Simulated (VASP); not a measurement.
# Cr (Pm-3m) in VASP: notebook, part 2 of 2

VASP 6.6.1. The steps go on from the part before.

## (4) Single point, revPBE (volume scaled by 1.08)

INCAR

```
SYSTEM = Cr
PREC     = Accurate       ! precision mode
ENCUT    = 520            ! plane-wave cutoff, eV
EDIFF    = 1E-6           ! SCF threshold, eV
ISMEAR   = -1             ! smearing method
SIGMA    = 0.1            ! smearing width, eV
LREAL    = .FALSE.        ! projectors in reciprocal space
LASPH    = .TRUE.         ! aspherical terms in the spheres
NELM     = 100            ! most SCF steps
ALGO     = Normal         ! electronic algorithm
ISIF     = 2              ! what is computed and relaxed
LWAVE    = .FALSE.        ! write WAVECAR
LCHARG   = .FALSE.        ! write CHGCAR
GGA      = RE             ! functional
NBANDS   = 12             ! bands
```

KPOINTS

```
Automatic mesh
0
G
  15 15 15
  0 0 0
```

POSCAR

```
Cr
1.0
    2.4134134950      0.0000000000      0.0000000000
    0.0000000000      2.4134134950      0.0000000000
    0.0000000000      0.0000000000      2.4134134950
Cr
1
Direct
    0.0000000000      0.0000000000      0.0000000000
```

The run is started by

```sh
> cat potpaw_PBE.64/Cr_pv/POTCAR > POTCAR
> mpirun -np 1 vasp_std > vasp.out
```

It took 10 s on 1 thread of Intel Xeon Platinum 8259CL at 2.50GHz (Skylake/Cascade Lake), shared host; peak memory 0.13 GiB.

It converged, with:

| Quantity | Value |
| --- | --- |
| Free energy | -8.0712 eV |
| Pressure | -11.4 GPa |
| Band gap on the k mesh | zero (band 6 reaches 9.48 eV, above the bottom of band 7 at 7.97 eV) |

Levels at points of the mesh, in eV from the Fermi level:
| k point | band 2 | band 3 | band 4 | band 5 | band 6 | band 7 | band 8 | band 9 | band 10 | band 11 |
| --- | --- | --- | --- | --- | --- | --- | --- | --- | --- | --- |
| (0.00, 0.00, 0.00) | -42.67 | -42.67 | -6.99 | -2.80 | -2.80 | 2.19 | 2.19 | 2.19 | 7.52 | 18.48 |

Caveat: the PAW data sets were made with another functional, which shifts forces and pressure a little; the run has no spin polarisation. Spin polarisation is off, so any magnetic state and its effect on volume and gap are missing.

## (5) Single point, revPBE (volume scaled by 1.12)

INCAR

```
SYSTEM = Cr
  ALGO = Normal
  EDIFF = 1E-6
  ENCUT = 520
  GGA = RE
  ISIF = 2
  ISMEAR = -1
  LASPH = .True.
  LCHARG = .False.
  LREAL = .False.
  LWAVE = .False.
  NBANDS = 12
  NELM = 60
  PREC = Accurate
  SIGMA = 0.1
```

KPOINTS

```
k-points
0
Gamma
  15 15 15
  0 0 0
```

POSCAR

```
Cr
1.0
    2.4428482678      0.0000000000      0.0000000000
    0.0000000000      2.4428482678      0.0000000000
    0.0000000000      0.0000000000      2.4428482678
Cr
1
Direct
    0.0000000000      0.0000000000      0.0000000000
```

Potentials or basis: VASP PAW PBE potentials, release 64 (Cr_pv).

The run is started by

```sh
> cat potpaw_PBE.64/Cr_pv/POTCAR > POTCAR
> mpirun -np 1 vasp_std > vasp.out
```

OUTCAR:

```text
SYSTEM = Cr
   EDIFF = 1E-6
   ENCUT = 520
   GGA = RE
   ISIF = 2
   ISMEAR = -1
   LASPH = .True.
   LREAL = .False.
   NELM = 60
   PREC = Accurate

 ion  position               nearest neighbor table
   1  0.000  0.000  0.000-

  LATTYP: Found a simple cubic cell.
 ALAT       =     2.4428482678

  Lattice vectors:

 A1 = (   2.4428482678,   0.0000000000,   0.0000000000)
 A2 = (   0.0000000000,   2.4428482678,   0.0000000000)
 A3 = (   0.0000000000,   0.0000000000,   2.4428482678)

Analysis of symmetry for initial positions (statically):
=====================================================================
 Subroutine PRICEL returns:
 Original cell was already a primitive cell.

 Routine SETGRP: Setting up the symmetry group for a
 simple cubic supercell.

 Subroutine GETGRP returns: Found 48 space group operations
 (whereof 48 operations were pure point group operations)
 out of a pool of 48 trial point group operations.

The static configuration has the point symmetry O_h .

Analysis of symmetry for dynamics (positions and initial velocities):
=====================================================================
[... 159 lines left out ...]
 fundamental gap:      0.0093932425
 Fermi energy:         8.1225105178

 k-point     1 :       0.0000    0.0000    0.0000
  band No.  band energies     occupation
      1     -34.5909      2.00000
      2     -34.5909      2.00000
      3     -34.5909      2.00000
      4       1.2758      2.00000
      5       5.4542      2.00000
      6       5.4542      2.00000
      7      10.2077      0.00000
      8      10.2077      0.00000
      9      10.2077      0.00000
     10      15.6170      0.00000
     11      26.1785      0.00000
     12      26.1785      0.00000
[... 331 lines left out ...]
 k-point    24 :       0.3333    0.2000    0.0000
  band No.  band energies     occupation
      1     -35.0841      2.00000
      2     -34.7800      2.00000
      3     -34.5257      2.00000
      4       4.6061      2.00000
      5       6.2582      2.00000
      6       7.2608      1.99964
      7       9.0648      0.00016
      8       9.1084      0.00010
      9       9.7800      0.00000
     10      15.6119      0.00000
     11      17.1701      0.00000
     12      23.3493      0.00000

 [... further k-points ...]
[... 5 lines left out ...]
  --------------------------------------------------------------------------------------
  -------------------------------------------------------------------------------------
  Total       -1.4322526     -1.4322526     -1.4322526     -0.0000000     -0.0000000      0.0000000
  in kB     -157.4130439   -157.4130439   -157.4130439     -0.0000000     -0.0000000      0.0000000
  external PRESSURE =    -157.4130439 kB  Pullay stress =       0.0000000 kB

 VOLUME and BASIS-vectors are now :
 -----------------------------------------------------------------------------
  energy-cutoff  :      520.00
  volume of cell :       14.58
      direct lattice vectors                 reciprocal lattice vectors
     2.442848268  0.000000000  0.000000000     0.409358212  0.000000000  0.000000000
     0.000000000  2.442848268  0.000000000     0.000000000  0.409358212  0.000000000
     0.000000000  0.000000000  2.442848268     0.000000000  0.000000000  0.409358212

 POSITION                                       TOTAL-FORCE (eV/Angst)
 -----------------------------------------------------------------------------------
      0.00000      0.00000      0.00000         0.000000      0.000000      0.000000
 -----------------------------------------------------------------------------------
    total drift:                                0.000000      0.000000     -0.000000

  FREE ENERGIE OF THE ION-ELECTRON SYSTEM (eV)
  ---------------------------------------------------
  free  energy   TOTEN  =        -8.0270043543 eV

  energy  without entropy=       -7.9731417440  energy(sigma->0) =       -8.00007305
```

stdout:

```text
POSCAR found type information on POSCAR Cr
 POSCAR found :  1 types and       1 ions
 scaLAPACK will be used
 -----------------------------------------------------------------------------
|                                                                             |
|                                                                             |
|     You enforced a specific xc type in the INCAR file but a different       |
|     I HOPE YOU KNOW WHAT YOU ARE DOING!                                     |
|                                                                             |
 -----------------------------------------------------------------------------

 LDA part: xc-table for (Slater+PW92), standard interpolation
 POSCAR, INCAR and KPOINTS ok, starting setup
 FFT: planning ... GRIDC
 FFT: planning ... GRID_SOFT
 FFT: planning ... GRID
 WAVECAR not read
 entering main loop
```

Wall time 10 s (1 thread of Intel Xeon Platinum 8259CL at 2.50GHz (Skylake/Cascade Lake), shared host); peak memory 0.13 GiB.

Results:

| Quantity | Value |
| --- | --- |
| Free energy | -8.0270 eV |
| Pressure | -15.7 GPa |
| Band gap on the k mesh | zero (band 6 reaches 9.01 eV, above the bottom of band 7 at 7.58 eV) |

Caveat: the PAW data sets were made with another functional, which shifts forces and pressure a little; the run has no spin polarisation. Spin polarisation is off, so any magnetic state and its effect on volume and gap are missing.

## (6) Overview

| cell | gap on the mesh (eV) | pressure (GPa) |
| --- | --- | --- |
| a = 2.352 Å, 1 atom | none | 0.5 |
| a = 2.383 Å, 1 atom | none | -6.1 |
| a = 2.413 Å, 1 atom | none | -11.4 |
| a = 2.443 Å, 1 atom | none | -15.7 |

Alike in all rows: task single point; level revPBE; potentials or basis VASP PAW PBE potentials, release 64 (Cr_pv); no spin polarisation; k mesh 15 × 15 × 15; cutoff (eV) 520; smearing fermi-dirac 0.1 eV.

Caveats: the PAW data sets were made with another functional, which shifts forces and pressure a little; the run has no spin polarisation.

Absolute energies hang on the potentials; compare differences alone.
